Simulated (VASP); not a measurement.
# Pb (Fm-3m) in VASP: notebook

Pb is run at these levels: PBE; tasks: single point.

All numbers are computed with VASP 6.6.1; they aren't measurements. Logs are shortened: lines on timing, memory, paths and dates and some standing lists are left out, and cuts for length are marked.

**1. The cell of the first run**

It takes space group Fm-3m (No. 225, cubic). Conventional cell: a = 4.979 Å, b = 4.979 Å, c = 4.979 Å, α = 90.00°, β = 90.00°, γ = 90.00°. Within 4.6 Å of Pb (site symmetry m-3m) lie 12 Pb at 3.52 Å.

**2. Single point, PBE (30.85 Å³/atom)**

INCAR

```
SYSTEM = Pb
PREC     = Accurate       ! precision mode
ENCUT    = 500            ! plane-wave cutoff, eV
EDIFF    = 1E-6           ! SCF threshold, eV
ISMEAR   = 0              ! smearing method
SIGMA    = 0.05           ! smearing width, eV
LREAL    = .False.        ! projectors in reciprocal space
LASPH    = .True.         ! aspherical terms in the spheres
NELM     = 120            ! most SCF steps
ALGO     = Normal         ! electronic algorithm
ISIF     = 2              ! what is computed and relaxed
LWAVE    = .False.        ! write WAVECAR
LCHARG   = .False.        ! write CHGCAR
GGA      = PE             ! functional
NBANDS   = 13             ! bands
GGA_COMPAT= .False.
```

KPOINTS

```
regular mesh
0
Gamma
  8 8 8
  0 0 0
```

POSCAR

```
Pb
1.0
    0.0000000000      2.4894217794      2.4894217794
    2.4894217794      0.0000000000      2.4894217794
    2.4894217794      2.4894217794      0.0000000000
Pb
1
Direct
    0.0000000000      0.0000000000      0.0000000000
```

Potentials or basis: VASP PAW PBE potentials, release 64 (Pb_d).

Run with:

```sh
$ cat potpaw_PBE.64/Pb_d/POTCAR > POTCAR
$ mpirun -np 1 vasp_std > vasp.out
```

OUTCAR:

```text
SYSTEM = Pb
   PREC = Accurate
   ENCUT = 500
   EDIFF = 1E-6
   ISMEAR = 0
   LREAL = .False.
   LASPH = .True.
   NELM = 120
   ISIF = 2
   GGA = PE

 ion  position               nearest neighbor table
   1  0.000  0.000  0.000-

  LATTYP: Found a face centered cubic cell.
 ALAT       =     4.9788435588

  Lattice vectors:

 A1 = (   0.0000000000,   2.4894217794,   2.4894217794)
 A2 = (   2.4894217794,   0.0000000000,   2.4894217794)
 A3 = (   2.4894217794,   2.4894217794,   0.0000000000)

Analysis of symmetry for initial positions (statically):
=====================================================================
 Subroutine PRICEL returns:
 Original cell was already a primitive cell.

 Routine SETGRP: Setting up the symmetry group for a
 face centered cubic supercell.

 Subroutine GETGRP returns: Found 48 space group operations
 (whereof 48 operations were pure point group operations)
 out of a pool of 48 trial point group operations.

The static configuration has the point symmetry O_h .

Analysis of symmetry for dynamics (positions and initial velocities):
=====================================================================
 Subroutine PRICEL returns:
 Original cell was already a primitive cell.

 Routine SETGRP: Setting up the symmetry group for a
 face centered cubic supercell.

 Subroutine GETGRP returns: Found 48 space group operations
 (whereof 48 operations were pure point group operations)
 out of a pool of 48 trial point group operations.

The dynamic configuration has the point symmetry O_h .

 Subroutine INISYM returns: Found 48 space group operations
 (whereof 48 operations are pure point group operations),
 and found     1 'primitive' translations

----------------------------------------------------------------------------------------

                                     Primitive cell

  volume of cell :      30.8550

  direct lattice vectors                    reciprocal lattice vectors
     0.000000000  2.489421779  2.489421779    -0.200849854  0.200849854  0.200849854
     2.489421779  0.000000000  2.489421779     0.200849854 -0.200849854  0.200849854
     2.489421779  2.489421779  0.000000000     0.200849854  0.200849854 -0.200849854

  length of vectors
     3.520574043  3.520574043  3.520574043     0.347882151  0.347882151  0.347882151

  position of ions in fractional coordinates (direct lattice)
     0.000000000  0.000000000  0.000000000

  ion indices of the primitive-cell ions
   primitive index   ion index
                 1           1

----------------------------------------------------------------------------------------

 KPOINTS: regular mesh

Automatic generation of k-mesh.
 Grid dimensions read from file:
 generate k-points for:    8    8    8

 Generating k-lattice:

  Cartesian coordinates                     Fractional coordinates (reciprocal lattice)
    -0.025106232  0.025106232  0.025106232     0.125000000  0.000000000  0.000000000
     0.025106232 -0.025106232  0.025106232     0.000000000  0.125000000  0.000000000
     0.025106232  0.025106232 -0.025106232     0.000000000  0.000000000  0.125000000

  Length of vectors
     0.043485269  0.043485269  0.043485269

  Shift w.r.t. Gamma in fractional coordinates (k-lattice)
     0.000000000  0.000000000  0.000000000

 Subroutine IBZKPT returns following result:
 ===========================================

 Found     29 irreducible k-points:

 Following reciprocal coordinates:
            Coordinates               Weight
  0.000000  0.000000  0.000000      1.000000
  0.125000  0.000000  0.000000      8.000000
  0.250000  0.000000  0.000000      8.000000
  0.375000  0.000000  0.000000      8.000000
  0.500000  0.000000  0.000000      4.000000
  0.125000  0.125000  0.000000      6.000000
[... 16 lines left out ...]
  0.500000  0.250000  0.125000     48.000000
 -0.375000  0.250000  0.125000     24.000000
 [... further k-points ...]
   k-points           NKPTS =     29   k-points in BZ     NKDIM =     29   number of bands    NBANDS=     13
   number of dos      NEDOS =    301   number of ions     NIONS =      1
   total plane-waves  NPLWV =  21952
   dimension x,y,z NGX =    28 NGY =   28 NGZ =   28
   dimension x,y,z NGXF=    56 NGYF=   56 NGZF=   56
   ions per type =               1
   NGX,Y,Z   is equivalent  to a cutoff of  13.22, 13.22, 13.22 a.u.
   NGXF,Y,Z  is equivalent  to a cutoff of  26.44, 26.44, 26.44 a.u.
 SYSTEM =  Pb
   PREC   = accura    normal or accurate (medium, high low for compatibility)
   ISTART =      0    job   : 0-new  1-cont  2-samecut
   ICHARG =      2    charge: 1-file 2-atom 10-const
   ISPIN  =      1    spin polarized calculation?
   LNONCOLLINEAR =      F non collinear calculations
   LSORBIT =      F    spin-orbit coupling
   LASPH  =      T    aspherical Exc in radial PAW
   ENCUT  =  500.0 eV  36.75 Ry    6.06 a.u.   6.42  6.42  6.42*2*pi/ulx,y,z
   NELM   =    120;   NELMIN=  2; NELMDL= -5     # of ELM steps
   EDIFF  = 0.1E-05   stopping-criterion for ELM
   LREAL  =      F    real-space projection
   EDIFFG = 0.1E-04   stopping-criterion for IOM
   NSW    =      0    number of steps for IOM
   IBRION =     -1    ionic relax: 0-MD 1-quasi-New 2-CG
   NFREE  =      0    steps in history (QN), initial steepest desc. (CG)
   ISIF   =      2    stress and relaxation
   ISYM   =      2    0-nonsym 1-usesym 2-fastsym
   POTIM  = 0.5000    time-step for ionic-motion
   TEBEG  =    0.0;   TEEND  =   0.0 temperature during run
   PSTRESS=    0.0 pullay stress
   NELECT =      14.0000    total number of electrons
   NUPDOWN=      -1.0000    fix difference up-down
   EMIN   =  10.00;   EMAX   =-10.00  energy-range for DOS
   EFERMI =   0.00;   METHOD = LEGACY
   ISMEAR =     0;   SIGMA  =   0.05  broadening in eV -4-tet -1-fermi 0-gaus
   EFERMI_NEDOS =   21; number of points for ismear=-14 and -15
   IALGO  =     38    algorithm
   IMIX   =      4    mixing-type and parameters
     AMIX     =   0.40;   BMIX     =  1.00
     AMIX_MAG =   1.60;   BMIX_MAG =  1.00
  volume/ion in A,a.u.               =      30.85       208.22
  Fermi-wavevector in a.u.,A,eV,Ry     =   1.257986  2.377248 21.531600  1.582528
  Thomas-Fermi vector in A             =   2.391618
   LORBIT       =      0    0 simple, 1 ext, 2 COOP (PROOUT), +10 PAW based schemes
   GGA     = PE    functional components
   LHFCALC =     F    Hartree Fock is set to
   AEXX    =    0.0000 exact exchange contribution
   IVDW    =     0    specifies the selected vdW correction
   LEPSILON=     F    determine dielectric tensor
   LRPA    =     F    only Hartree local field effects (RPA)
 non-spin polarized calculation
 Gauss-broadening in eV      SIGMA  =   0.05
  energy-cutoff  :      500.00
  volume of cell :       30.85
 maximum number of plane-waves:       817
 NGX is ok and might be reduce to    28

 number of electron      14.0000000 magnetization

 Free energy of the ion-electron system (eV)
  ---------------------------------------------------
  ext. energy  EPLUGINS =         0.00000000
  ---------------------------------------------------
  free energy    TOTEN  =        -3.57420249 eV

  energy without entropy =       -3.57390696  energy(sigma->0) =       -3.57405472

 E-fermi :   6.9638     XC(G=0): -10.1000

 val. band max:        6.9025192116   @ k =   0.3750   0.2500   0.0000
 cond. band min:       7.2021990562   @ k =  -0.3750   0.2500   0.0000
 fundamental gap:      0.2996798446
 Fermi energy:         6.9637569462

 k-point     1 :       0.0000    0.0000    0.0000
  band No.  band energies     occupation
      1      -9.9655      2.00000
      2      -9.9655      2.00000
      3      -9.9655      2.00000
      4      -9.8330      2.00000
      5      -9.8330      2.00000
      6      -4.5467      2.00000
      7      14.3717      0.00000
      8      14.3717      0.00000
      9      14.3717      0.00000
     10      16.8409      0.00000
     11      18.2087      0.00000
     12      19.4473      0.00000
     13      19.4473      0.00000

 k-point     2 :       0.1250    0.0000    0.0000
  band No.  band energies     occupation
      1      -9.9661      2.00000
      2      -9.9466      2.00000
      3      -9.9466      2.00000
      4      -9.8324      2.00000
      5      -9.8324      2.00000
      6      -4.2512      2.00000
      7      11.6153      0.00000
      8      14.0306      0.00000
      9      14.0306      0.00000
     10      16.3604      0.00000
     11      19.4007      0.00000
     12      20.0460      0.00000
     13      20.0460      0.00000

 k-point     3 :       0.2500    0.0000    0.0000
  band No.  band energies     occupation
      1      -9.9723      2.00000
      2      -9.9318      2.00000
      3      -9.9318      2.00000
      4      -9.7991      2.00000
      5      -9.7991      2.00000
      6      -3.3720      2.00000
      7       7.8171      0.00000
      8      13.3557      0.00000
      9      13.3557      0.00000
     10      15.9947      0.00000
     11      18.5064      0.00000
     12      19.3336      0.00000
     13      19.3336      0.00000
[... 305 lines left out ...]
 k-point    23 :       0.5000    0.2500    0.1250
  band No.  band energies     occupation
      1      -9.9766      2.00000
      2      -9.9430      2.00000
      3      -9.8635      2.00000
      4      -9.7883      2.00000
      5      -9.7270      2.00000
      6      -1.3298      2.00000
      7       5.2663      2.00000
      8       8.5778      0.00000
      9      10.8751      0.00000
     10      15.8840      0.00000
     11      18.1186      0.00000
     12      19.4858      0.00000
     13      22.2193      0.00000

 k-point    24 :      -0.3750    0.2500    0.1250
  band No.  band energies     occupation
      1      -9.9680      2.00000
      2      -9.9485      2.00000
      3      -9.8493      2.00000
      4      -9.7931      2.00000
      5      -9.7116      2.00000
      6      -0.4505      2.00000
      7       3.8722      2.00000
      8       8.4664      0.00000
      9      10.3356      0.00000
     10      15.7854      0.00000
     11      17.9340      0.00000
     12      22.1359      0.00000
     13      22.5630      0.00000

 [... further k-points ...]

------------------------ aborting loop because EDIFF is reached ----------------------------------------

  FORCE on cell =-STRESS in cart. coord.  units (eV):
  Direction    XX          YY          ZZ          XY          YZ          ZX
  --------------------------------------------------------------------------------------
  -------------------------------------------------------------------------------------
  Total        0.3217044      0.3217044      0.3217044     -0.0000000      0.0000000     -0.0000000
  in kB       16.7048302     16.7048302     16.7048302     -0.0000000      0.0000000     -0.0000000
  external PRESSURE =      16.7048302 kB  Pullay stress =       0.0000000 kB

 VOLUME and BASIS-vectors are now :
 -----------------------------------------------------------------------------
  energy-cutoff  :      500.00
  volume of cell :       30.85
      direct lattice vectors                 reciprocal lattice vectors
     0.000000000  2.489421779  2.489421779    -0.200849854  0.200849854  0.200849854
     2.489421779  0.000000000  2.489421779     0.200849854 -0.200849854  0.200849854
     2.489421779  2.489421779  0.000000000     0.200849854  0.200849854 -0.200849854

 POSITION                                       TOTAL-FORCE (eV/Angst)
 -----------------------------------------------------------------------------------
      0.00000      0.00000      0.00000         0.000000      0.000000     -0.000000
 -----------------------------------------------------------------------------------
    total drift:                               -0.000000     -0.000000     -0.000000

  FREE ENERGIE OF THE ION-ELECTRON SYSTEM (eV)
  ---------------------------------------------------
  free  energy   TOTEN  =        -3.5742024941 eV

  energy  without entropy=       -3.5739069557  energy(sigma->0) =       -3.57405472
```

Run time: 10 s. Hardware: 1 thread of Intel Xeon 8481C, shared host; peak memory 0.16 GiB.

Results:

```
Free energy            : -3.5742 eV
Pressure               : 1.7 GPa
Band gap on the k mesh : zero (bands 7 and 8 overlap by 8.62 eV)
```

Caveat: spin-orbit coupling is left out, which moves the levels of the heavy elements.

**3. Single point, PBE (32.05 Å³/atom)**

This run uses another cell than the first one, of 32.05 Å³/atom.

Changes to INCAR since step 2:

```diff
@@ -12,4 +12,6 @@
 LWAVE    = .False.        ! write WAVECAR
-LCHARG   = .False.        ! write CHGCAR
+LCHARG   = .True.         ! write CHGCAR
 GGA      = PE             ! functional
+LELF     = .True.         ! ELF
+LVHAR    = .True.       
 NBANDS   = 13             ! bands
```

KPOINTS is that of step 2.

POSCAR

```
Pb
1.0
    0.0000000000      2.5212292213      2.5212292213
    2.5212292213      0.0000000000      2.5212292213
    2.5212292213      2.5212292213      0.0000000000
Pb
1
Direct
    0.0000000000      0.0000000000      0.0000000000
```

Potentials or basis: VASP PAW PBE potentials, release 64 (Pb_d).

Run with:

```sh
$ cat potpaw_PBE.64/Pb_d/POTCAR > POTCAR
$ mpirun -np 1 vasp_std > vasp.out
```

OUTCAR:

```text
SYSTEM = Pb
   PREC = Accurate
   ENCUT = 500
   EDIFF = 1E-6
   ISMEAR = 0
   LREAL = .False.
   LASPH = .True.
   NELM = 120
   ISIF = 2
   GGA = PE

 ion  position               nearest neighbor table
   1  0.000  0.000  0.000-

  LATTYP: Found a face centered cubic cell.
 ALAT       =     5.0424584426

  Lattice vectors:

 A1 = (   0.0000000000,   2.5212292213,   2.5212292213)
 A2 = (   2.5212292213,   0.0000000000,   2.5212292213)
 A3 = (   2.5212292213,   2.5212292213,   0.0000000000)

Analysis of symmetry for initial positions (statically):
=====================================================================
 Subroutine PRICEL returns:
 Original cell was already a primitive cell.

 Routine SETGRP: Setting up the symmetry group for a
 face centered cubic supercell.

 Subroutine GETGRP returns: Found 48 space group operations
 (whereof 48 operations were pure point group operations)
 out of a pool of 48 trial point group operations.

The static configuration has the point symmetry O_h .

Analysis of symmetry for dynamics (positions and initial velocities):
=====================================================================
 Subroutine PRICEL returns:
 Original cell was already a primitive cell.

 Routine SETGRP: Setting up the symmetry group for a
 face centered cubic supercell.

 Subroutine GETGRP returns: Found 48 space group operations
 (whereof 48 operations were pure point group operations)
 out of a pool of 48 trial point group operations.

The dynamic configuration has the point symmetry O_h .

 Subroutine INISYM returns: Found 48 space group operations
 (whereof 48 operations are pure point group operations),
 and found     1 'primitive' translations

----------------------------------------------------------------------------------------

                                     Primitive cell

  volume of cell :      32.0529

  direct lattice vectors                    reciprocal lattice vectors
[... 113 lines left out ...]
   IVDW    =     0    specifies the selected vdW correction
   LEPSILON=     F    determine dielectric tensor
   LRPA    =     F    only Hartree local field effects (RPA)
 non-spin polarized calculation
 Gauss-broadening in eV      SIGMA  =   0.05
  energy-cutoff  :      500.00
  volume of cell :       32.05
 maximum number of plane-waves:       869
 NGX is ok and might be reduce to    28

 number of electron      14.0000003 magnetization

 Free energy of the ion-electron system (eV)
  ---------------------------------------------------
  ext. energy  EPLUGINS =         0.00000000
  ---------------------------------------------------
  free energy    TOTEN  =        -3.58057286 eV

  energy without entropy =       -3.58027304  energy(sigma->0) =       -3.58042295

 E-fermi :   6.4962     XC(G=0):  -9.9204

 val. band max:        6.4346205643   @ k =   0.3750   0.2500   0.0000
 cond. band min:       6.7883469538   @ k =  -0.3750   0.2500   0.0000
 fundamental gap:      0.3537263895
 Fermi energy:         6.4961712124

 k-point     1 :       0.0000    0.0000    0.0000
  band No.  band energies     occupation
      1     -10.3572      2.00000
      2     -10.3572      2.00000
      3     -10.3572      2.00000
      4     -10.2397      2.00000
      5     -10.2397      2.00000
      6      -4.7129      2.00000
      7      13.6638      0.00000
      8      13.6638      0.00000
      9      13.6638      0.00000
     10      16.3992      0.00000
     11      17.3159      0.00000
     12      18.7623      0.00000
     13      18.7623      0.00000
[... 354 lines left out ...]
  band No.  band energies     occupation
      1     -10.3582      2.00000
      2     -10.3391      2.00000
      3     -10.2528      2.00000
      4     -10.2021      2.00000
      5     -10.1307      2.00000
      6      -0.8593      2.00000
      7       3.6056      2.00000
      8       7.9930      0.00000
      9       9.8387      0.00000
     10      15.2257      0.00000
     11      17.2565      0.00000
     12      21.4703      0.00000
     13      21.7606      0.00000

 [... further k-points ...]

------------------------ aborting loop because EDIFF is reached ----------------------------------------

  FORCE on cell =-STRESS in cart. coord.  units (eV):
  Direction    XX          YY          ZZ          XY          YZ          ZX
  --------------------------------------------------------------------------------------
  -------------------------------------------------------------------------------------
  Total       -0.0099311     -0.0099311     -0.0099311     -0.0000000      0.0000000      0.0000000
  in kB       -0.4964095     -0.4964095     -0.4964095     -0.0000000      0.0000000      0.0000000
  external PRESSURE =      -0.4964095 kB  Pullay stress =       0.0000000 kB

 VOLUME and BASIS-vectors are now :
 -----------------------------------------------------------------------------
  energy-cutoff  :      500.00
  volume of cell :       32.05
      direct lattice vectors                 reciprocal lattice vectors
     0.000000000  2.521229221  2.521229221    -0.198315963  0.198315963  0.198315963
     2.521229221  0.000000000  2.521229221     0.198315963 -0.198315963  0.198315963
     2.521229221  2.521229221  0.000000000     0.198315963  0.198315963 -0.198315963

 POSITION                                       TOTAL-FORCE (eV/Angst)
 -----------------------------------------------------------------------------------
      0.00000      0.00000      0.00000        -0.000000      0.000000      0.000000
 -----------------------------------------------------------------------------------
    total drift:                               -0.000000     -0.000000     -0.000000

  FREE ENERGIE OF THE ION-ELECTRON SYSTEM (eV)
  ---------------------------------------------------
  free  energy   TOTEN  =        -3.5805728582 eV

  energy  without entropy=       -3.5802730425  energy(sigma->0) =       -3.58042295
```

stdout:

```text
POSCAR found type information on POSCAR Pb
 POSCAR found :  1 types and       1 ions
 scaLAPACK will be used
 LDA part: xc-table for (Slater+PW92), standard interpolation
 POSCAR, INCAR and KPOINTS ok, starting setup
 FFT: planning ... GRIDC
 FFT: planning ... GRID_SOFT
 FFT: planning ... GRID
 WAVECAR not read
 entering main loop
```

Wall time 12 s (1 thread of Intel Xeon 8481C, shared host); peak memory 0.16 GiB.

Results:

* Free energy: -3.5806 eV
* Pressure: 0.0 GPa
* Band gap on the k mesh: zero (bands 7 and 8 overlap by 8.25 eV)

Levels at points of the mesh, in eV from the Fermi level:
```tsv
k point	band 5	band 6	band 7	band 8	band 9	band 10
(0.00, 0.00, 0.00)	-16.74	-11.21	7.17	7.17	7.17	9.90
(0.50, 0.00, 0.00)	-16.62	-7.90	-3.76	5.46	5.46	9.17
(0.50, 0.50, 0.00)	-16.59	-6.62	-2.87	2.17	2.17	5.40
```

Caveat: spin-orbit coupling is left out, which moves the levels of the heavy elements.

The gap in the log of VASP goes by the Fermi energy; the results here count the filled bands.